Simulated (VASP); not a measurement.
A run of VASP 6.6.1:

The input INCAR:

```
SYSTEM = Bi
ALGO = Normal
EDIFF = 1E-8
ENCUT = 520
GGA = PS
ISIF = 2
ISMEAR = -1
LASPH = .True.
LCHARG = .False.
LEFG = .True.
LREAL = .False.
LWAVE = .False.
NBANDS = 22
NELM = 60
PREC = Accurate
SIGMA = 0.03
```

Contents of KPOINTS:

```
k-points
0
Gamma
  9 9 3
  0 0 0
```

The input POSCAR:

```
Bi
1.0
    4.5390002997     -0.0453900030     -0.0453900030
   -2.3088090456      3.9535845689     -0.0166138942
   -0.1182900000     -0.1182900000     11.8290000000
Bi
2
Direct
    0.3333333333      0.6666666667      0.2500000000
    0.6666666667      0.3333333333      0.7500000000
```

Potentials or basis: VASP PAW PBE potentials, release 64 (Bi_d).

Command:

```sh
$ cat potpaw_PBE.64/Bi_d/POTCAR > POTCAR
$ mpirun -np 1 vasp_std > vasp.out
```

Hardware: 1 thread of Intel(R) Xeon(R) Platinum 8488C (Sapphire Rapids) (shared host).

Task: Estimate the wall time of this run.

Result: It took 7.2 min on 1 thread of Intel(R) Xeon(R) Platinum 8488C (Sapphire Rapids), on a shared host, peak memory 0.63 GiB. Counts: scf iterations 15, k points 122.
